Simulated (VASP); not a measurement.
# InGaP2 (P-4m2) in VASP: notebook

InGaP2 is run at these levels: PBEsol; tasks: single point, relaxation of cell and atoms.

Program: VASP 6.6.1. These are calculated values, not measurements. Logs are shortened: lines on timing, memory, paths and dates and some standing lists are left out, and cuts for length are marked.

**1. The cell of the first run**

Symmetry: P-4m2, No. 115, tetragonal system. Conventional cell: a = 3.995 Å, b = 3.995 Å, c = 5.688 Å, α = 90.00°, β = 90.00°, γ = 90.00°. Within 3.3 Å of In (site symmetry -4m2) lie 4 P at 2.52 Å. Within 3.1 Å of Ga (site symmetry -4m2) lie 4 P at 2.38 Å. P (site symmetry 2mm) has 2 Ga at 2.38 Å and 2 In at 2.52 Å within 3.1 Å.

**2. Single point, PBEsol**

The input, INCAR:

```
SYSTEM = InGaP2
PREC = Accurate ; ENCUT = 520
EDIFF = 1E-6 ; ISMEAR = 0
SIGMA = 0.1 ; LREAL = .False.
LASPH = .True. ; NELM = 80
ALGO = Normal ; ISIF = 2
LWAVE = .False. ; LCHARG = .False.
GGA = PS ; NBANDS = 46
```

The input, KPOINTS:

```
regular mesh
0
Gamma
  4 4 4
  0 0 0
```

The input, POSCAR:

```
InGaP2
1.0
    5.6498163636      0.0000000000      0.0000000000
    0.0000000000     -5.6498163636      0.0000000000
    0.0000000000      0.0000000000     -5.6883582331
In Ga P
2 2 4
Direct
    0.0000000000      0.5000000000      0.5000000000
    0.5000000000      0.0000000000      0.5000000000
    0.5000000000      0.5000000000      0.0000000000
    0.0000000000      0.0000000000      0.0000000000
    0.2500000000      0.2500000000      0.2285495357
    0.7500000000      0.7500000000      0.2285495357
    0.7500000000      0.2500000000      0.7714504643
    0.2500000000      0.7500000000      0.7714504643
```

Potentials or basis: VASP PAW PBE potentials, release 64 (In_d, Ga_d, P).

On the command line:

```
$ cat potpaw_PBE.64/In_d/POTCAR potpaw_PBE.64/Ga_d/POTCAR potpaw_PBE.64/P/POTCAR > POTCAR
$ mpirun -np 1 vasp_std > vasp.out
```

OUTCAR:

```text
SYSTEM = InGaP2
   PREC = Accurate
   ENCUT = 520
   EDIFF = 1E-6
   ISMEAR = 0
   LREAL = .False.
   LASPH = .True.
   NELM = 80
   ISIF = 2
   GGA = PS

 ion  position               nearest neighbor table
   1  0.000  0.500  0.500-   5 2.52   6 2.52   7 2.52   8 2.52   2 4.00   2 4.00   2 4.00   2 4.00

   2  0.500  0.000  0.500-   5 2.52   6 2.52   7 2.52   8 2.52   1 4.00   1 4.00   1 4.00   1 4.00

   3  0.500  0.500  0.000-   5 2.38   6 2.38   7 2.38   8 2.38
   4  0.000  0.000  0.000-   5 2.38   6 2.38   7 2.38   8 2.38
   5  0.250  0.250  0.229-   3 2.38   4 2.38   1 2.52   2 2.52
   6  0.750  0.750  0.229-   3 2.38   4 2.38   1 2.52   2 2.52
   7  0.750  0.250  0.771-   3 2.38   4 2.38   1 2.52   2 2.52
   8  0.250  0.750  0.771-   3 2.38   4 2.38   1 2.52   2 2.52
[... 7 lines left out ...]
 A1 = (   5.6498163636,   0.0000000000,   0.0000000000)
 A2 = (   0.0000000000,  -5.6498163636,   0.0000000000)
 A3 = (   0.0000000000,   0.0000000000,  -5.6883582331)

Analysis of symmetry for initial positions (statically):
=====================================================================
 Subroutine PRICEL returns following result:

  LATTYP: Found a simple tetragonal cell.
 ALAT       =     3.9950234632
 C/A-ratio  =     1.4238610325

  Lattice vectors:

 A1 = (   2.8249081818,   2.8249081818,   0.0000000000)
 A2 = (   2.8249081818,  -2.8249081818,   0.0000000000)
 A3 = (   0.0000000000,   0.0000000000,  -5.6883582331)

   2 primitive cells build up your supercell.

 Routine SETGRP: Setting up the symmetry group for a
 simple tetragonal supercell.

 Subroutine GETGRP returns: Found  8 space group operations
 (whereof  8 operations were pure point group operations)
 out of a pool of 16 trial point group operations.

The static configuration has the point symmetry D_2d.

Analysis of symmetry for dynamics (positions and initial velocities):
=====================================================================
 Subroutine PRICEL returns following result:

  LATTYP: Found a simple tetragonal cell.
 ALAT       =     3.9950234632
 C/A-ratio  =     1.4238610325

  Lattice vectors:

 A1 = (   2.8249081818,   2.8249081818,   0.0000000000)
[... 108 lines left out ...]
   NELM   =     80;   NELMIN=  2; NELMDL= -5     # of ELM steps
   EDIFF  = 0.1E-05   stopping-criterion for ELM
   LREAL  =      F    real-space projection
   EDIFFG = 0.1E-04   stopping-criterion for IOM
   NSW    =      0    number of steps for IOM
   IBRION =     -1    ionic relax: 0-MD 1-quasi-New 2-CG
   NFREE  =      0    steps in history (QN), initial steepest desc. (CG)
   ISIF   =      2    stress and relaxation
   ISYM   =      2    0-nonsym 1-usesym 2-fastsym
   POTIM  = 0.5000    time-step for ionic-motion
   TEBEG  =    0.0;   TEEND  =   0.0 temperature during run
   PSTRESS=    0.0 pullay stress
   NELECT =      72.0000    total number of electrons
   NUPDOWN=      -1.0000    fix difference up-down
   EMIN   =  10.00;   EMAX   =-10.00  energy-range for DOS
   EFERMI =   0.00;   METHOD = LEGACY
   ISMEAR =     0;   SIGMA  =   0.10  broadening in eV -4-tet -1-fermi 0-gaus
   EFERMI_NEDOS =   21; number of points for ismear=-14 and -15
   IALGO  =     38    algorithm
   IMIX   =      4    mixing-type and parameters
     AMIX     =   0.40;   BMIX     =  1.00
     AMIX_MAG =   1.60;   BMIX_MAG =  1.00
  volume/ion in A,a.u.               =      22.70       153.17
  Fermi-wavevector in a.u.,A,eV,Ry     =   1.202727  2.272825 19.681544  1.446553
  Thomas-Fermi vector in A             =   2.338500
   LORBIT       =      0    0 simple, 1 ext, 2 COOP (PROOUT), +10 PAW based schemes
   GGA     = PS    functional components
   LHFCALC =     F    Hartree Fock is set to
   AEXX    =    0.0000 exact exchange contribution
   IVDW    =     0    specifies the selected vdW correction
   LEPSILON=     F    determine dielectric tensor
   LRPA    =     F    only Hartree local field effects (RPA)
 non-spin polarized calculation
 Gauss-broadening in eV      SIGMA  =   0.10
  energy-cutoff  :      520.00
  volume of cell :      181.57
 maximum number of plane-waves:      4945
   NGX = 21   NGY = 21   NGZ = 21

 number of electron      72.0000015 magnetization

 Free energy of the ion-electron system (eV)
  ---------------------------------------------------
  ext. energy  EPLUGINS =         0.00000000
  ---------------------------------------------------
  free energy    TOTEN  =       -37.95355666 eV

  energy without entropy =      -37.95355666  energy(sigma->0) =      -37.95355666

 E-fermi :   5.3699     XC(G=0):  -9.7331

 val. band max:        4.9222035328   @ k =   0.0000   0.0000   0.0000
 cond. band min:       5.8116188201   @ k =   0.0000   0.0000   0.0000
 fundamental gap:      0.8894152872
 Fermi energy:         5.3699173464

 k-point     1 :       0.0000    0.0000    0.0000
  band No.  band energies     occupation
      1      -9.7798      2.00000
      2      -9.7677      2.00000
      3      -9.7677      2.00000
      4      -9.6978      2.00000
      5      -9.6978      2.00000
      6      -9.6640      2.00000
[... 871 lines left out ...]
     45       9.6433      0.00000
     46       9.6433      0.00000

------------------------ aborting loop because EDIFF is reached ----------------------------------------

  FORCE on cell =-STRESS in cart. coord.  units (eV):
  Direction    XX          YY          ZZ          XY          YZ          ZX
  --------------------------------------------------------------------------------------
  -------------------------------------------------------------------------------------
  Total       -0.2941490     -0.2941490     -0.1527357      0.0000000      0.0000000      0.0000000
  in kB       -2.5955081     -2.5955081     -1.3477070      0.0000000      0.0000000      0.0000000
  external PRESSURE =      -2.1795744 kB  Pullay stress =       0.0000000 kB

 VOLUME and BASIS-vectors are now :
 -----------------------------------------------------------------------------
  energy-cutoff  :      520.00
  volume of cell :      181.57
      direct lattice vectors                 reciprocal lattice vectors
     5.649816364  0.000000000  0.000000000     0.176996903  0.000000000  0.000000000
     0.000000000 -5.649816364  0.000000000     0.000000000 -0.176996903  0.000000000
     0.000000000  0.000000000 -5.688358233     0.000000000  0.000000000 -0.175797648

 POSITION                                       TOTAL-FORCE (eV/Angst)
 -----------------------------------------------------------------------------------
      0.00000     -2.82491     -2.84418        -0.000000      0.000000     -0.000000
      2.82491      0.00000     -2.84418        -0.000000     -0.000000     -0.000000
      2.82491     -2.82491      0.00000         0.000000      0.000000     -0.000000
      0.00000      0.00000      0.00000         0.000000     -0.000000     -0.000000
      1.41245     -1.41245     -1.30007         0.000000     -0.000000     -0.022251
      4.23736     -4.23736     -1.30007         0.000000     -0.000000     -0.022251
      4.23736     -1.41245     -4.38829         0.000000      0.000000      0.022251
      1.41245     -4.23736     -4.38829         0.000000      0.000000      0.022251
 -----------------------------------------------------------------------------------
    total drift:                                0.000000     -0.000000      0.000000

  FREE ENERGIE OF THE ION-ELECTRON SYSTEM (eV)
  ---------------------------------------------------
  free  energy   TOTEN  =       -37.9535566584 eV

  energy  without entropy=      -37.9535566584  energy(sigma->0) =      -37.95355666
```

OSZICAR:

```text
N       E                     dE             d eps       ncg     rms          rms(c)
DAV:   1     0.676371527999E+03    0.67637E+03   -0.32771E+04  1788   0.204E+03
DAV:   2     0.754004831763E+02   -0.60097E+03   -0.58226E+03  1708   0.555E+02
DAV:   3    -0.322980118731E+02   -0.10770E+03   -0.10422E+03  1878   0.201E+02
DAV:   4    -0.391059265511E+02   -0.68079E+01   -0.67641E+01  2162   0.496E+01
DAV:   5    -0.393428162654E+02   -0.23689E+00   -0.23666E+00  2392   0.973E+00    0.103E+01
DAV:   6    -0.380856391771E+02    0.12572E+01   -0.23621E+00  2394   0.176E+01    0.575E+00
DAV:   7    -0.379657440710E+02    0.11990E+00   -0.10961E+00  2376   0.502E+00    0.202E+00
DAV:   8    -0.379554282565E+02    0.10316E-01   -0.18930E-01  2264   0.427E+00    0.856E-01
DAV:   9    -0.379544784534E+02    0.94980E-03   -0.41136E-02  2424   0.275E+00    0.380E-01
DAV:  10    -0.379534092965E+02    0.10692E-02   -0.79646E-03  2464   0.100E+00    0.190E-01
DAV:  11    -0.379535984991E+02   -0.18920E-03   -0.14215E-03  2292   0.218E-01    0.852E-02
DAV:  12    -0.379535473865E+02    0.51113E-04   -0.46256E-04  2190   0.198E-01    0.112E-01
DAV:  13    -0.379535775714E+02   -0.30185E-04   -0.86663E-05  1878   0.525E-02    0.648E-02
DAV:  14    -0.379535562253E+02    0.21346E-04   -0.50605E-05  2214   0.393E-02    0.425E-03
DAV:  15    -0.379535566584E+02   -0.43309E-06   -0.70267E-06  1786   0.111E-02
   1 F= -.37953557E+02 E0= -.37953557E+02  d E =-.644078E-11
```

stdout:

```text
POSCAR found type information on POSCAR InGaP
 POSCAR found :  3 types and       8 ions
 scaLAPACK will be used
 -----------------------------------------------------------------------------
|                                                                             |
|                                                                             |
|     You enforced a specific xc type in the INCAR file but a different       |
|     I HOPE YOU KNOW WHAT YOU ARE DOING!                                     |
|                                                                             |
 -----------------------------------------------------------------------------

 LDA part: xc-table for (Slater+PW92), standard interpolation
 POSCAR, INCAR and KPOINTS ok, starting setup
 FFT: planning ... GRIDC
 FFT: planning ... GRID_SOFT
 FFT: planning ... GRID
 WAVECAR not read
 entering main loop
```

It took 3.7 min on 1 thread of AMD EPYC 7R43 (Zen 3), shared host; peak memory 0.29 GiB.

Results:

| Property | Result |
| --- | --- |
| Free energy | -37.9536 eV |
| Pressure | -0.2 GPa |
| Largest force | 0.022 eV/Å |
| Band gap on the k mesh | 0.89 eV |

Forces on the atoms (eV/Å):
```
In   0.000  0.000  0.000
In   0.000  0.000  0.000
Ga   0.000  0.000  0.000
Ga   0.000  0.000  0.000
P    0.000  0.000 -0.022
P    0.000  0.000 -0.022
P    0.000  0.000  0.022
P    0.000  0.000  0.022
```

Caveat: the PAW data sets were made with another functional, which shifts forces and pressure a little; spin-orbit coupling is left out, which moves the levels of the heavy elements. A k mesh can miss the band edges.

**3. Relaxation of cell and atoms, PBEsol**

This run uses another cell than the first one, of 22.61 Å³/atom, 0.996 times its volume.

The input, INCAR:

```
SYSTEM = InGaP2
PREC = Accurate ; ENCUT = 600
EDIFF = 1E-6 ; ISMEAR = 0
SIGMA = 0.1 ; LREAL = .False.
LASPH = .True. ; NELM = 60
ALGO = Normal ; ISIF = 3
LWAVE = .False. ; LCHARG = .False.
GGA = PS ; IBRION = 2
NSW = 100 ; EDIFFG = -0.05
```

KPOINTS is that of step 2.

The input, POSCAR:

```
InGaP2
1.0
    5.6557500000      0.0000000000      0.0000000000
    0.0000000000     -5.6557500000      0.0000000000
    0.0000000000      0.0000000000     -5.6557500000
In Ga P
2 2 4
Direct
    0.0000000000      0.5000000000      0.5000000000
    0.5000000000      0.0000000000      0.5000000000
    0.5000000000      0.5000000000      0.0000000000
    0.0000000000      0.0000000000      0.0000000000
    0.2500000000      0.2500000000      0.2500000000
    0.7500000000      0.7500000000      0.2500000000
    0.7500000000      0.2500000000      0.7500000000
    0.2500000000      0.7500000000      0.7500000000
```

Potentials or basis: VASP PAW PBE potentials, release 64 (In_d, Ga_d, P).

On the command line:

```
$ cat potpaw_PBE.64/In_d/POTCAR potpaw_PBE.64/Ga_d/POTCAR potpaw_PBE.64/P/POTCAR > POTCAR
$ mpirun -np 1 vasp_std > vasp.out
```

It took 15 min on 1 thread of AMD EPYC 7R43 (Zen 3), shared host; peak memory 0.39 GiB.

It converged, with:

- Free energy: -37.9534 eV
- Relaxed volume: 22.64 Å³/atom
- Relaxed cell: a = 5.655 Å, b = 5.655 Å, c = 5.664 Å, α = 90.00°, β = 90.00°, γ = 90.00°
- Space group after relaxing (to 0.05 Å): P-4m2 (No. 115)
- Energy gained by relaxing: 47.0 meV/atom
- Ionic steps: 5
- Pressure after relaxing: 0.0 GPa
- Largest force after relaxing: 0.022 eV/Å
- Band gap on the k mesh: 0.91 eV

Forces on the atoms (eV/Å):
```
In   0.000  0.000  0.000
In   0.000  0.000  0.000
Ga   0.000  0.000  0.000
Ga   0.000  0.000  0.000
P    0.000  0.000 -0.022
P    0.000  0.000 -0.022
P    0.000  0.000  0.022
P    0.000  0.000  0.022
```

Stress tensor (GPa, compression positive):
```
-0.15  0.00  0.00
 0.00 -0.15  0.00
 0.00  0.00  0.25
```

The path:
| step | energy change (eV) | largest force (eV/Å) | pressure (GPa) | volume (Å³) |
| --- | --- | --- | --- | --- |
| 1 | 0.0000 | 1.5679 | 1.12 | 180.91 |
| 2 | -0.3105 | 0.5269 | -1.30 | 185.09 |
| 3 | -0.3328 | 0.1850 | -2.02 | 186.59 |
| 4 | -0.3702 | 0.1049 | 0.76 | 179.15 |
| 5 | -0.3764 | 0.0216 | -0.02 | 181.11 |

Final structure:
```yaml
crystal:
  lattice:
    - [5.65470, 0.00000, 0.00000]
    - [0.00000, -5.65470, 0.00000]
    - [0.00000, 0.00000, -5.66410]
  atoms:
    - { symbol: In, position: [0.00000, 0.50000, 0.50000] }
    - { symbol: In, position: [0.50000, 0.00000, 0.50000] }
    - { symbol: Ga, position: [0.50000, 0.50000, 0.00000] }
    - { symbol: Ga, position: [0.00000, 0.00000, 0.00000] }
    - { symbol: P, position: [0.25000, 0.25000, 0.22849] }
    - { symbol: P, position: [0.75000, 0.75000, 0.22849] }
    - { symbol: P, position: [0.75000, 0.25000, 0.77151] }
    - { symbol: P, position: [0.25000, 0.75000, 0.77151] }
```

Levels at points of the mesh, in eV from the valence-band top:
| k point | band 34 | band 35 | band 36 | band 37 | band 38 | band 39 |
| --- | --- | --- | --- | --- | --- | --- |
| (0.00, 0.00, 0.00) | -0.18 | 0.00 | 0.00 | 0.91 | 1.54 | 1.54 |
| (0.50, 0.00, 0.00) | -1.60 | -1.51 | -1.51 | 2.20 | 2.20 | 3.19 |
| (0.00, 0.00, 0.50) | -1.99 | -1.25 | -1.25 | 2.00 | 2.05 | 3.22 |
| (0.50, 0.50, 0.00) | -1.53 | -0.86 | -0.86 | 2.36 | 2.36 | 3.53 |
| (0.00, 0.50, 0.50) | -1.32 | -0.97 | -0.97 | 2.92 | 2.92 | 2.94 |
| (0.50, 0.50, 0.50) | -1.07 | -0.75 | -0.75 | 1.13 | 1.13 | 1.65 |

Caveat: the PAW data sets were made with another functional, which shifts forces and pressure a little; spin-orbit coupling is left out, which moves the levels of the heavy elements; the relaxation stopped at a loose force limit of 0.05 eV/Å, so its end isn't a converged minimum. PBEsol gaps usually lie below the measured ones, often by a third to a half.
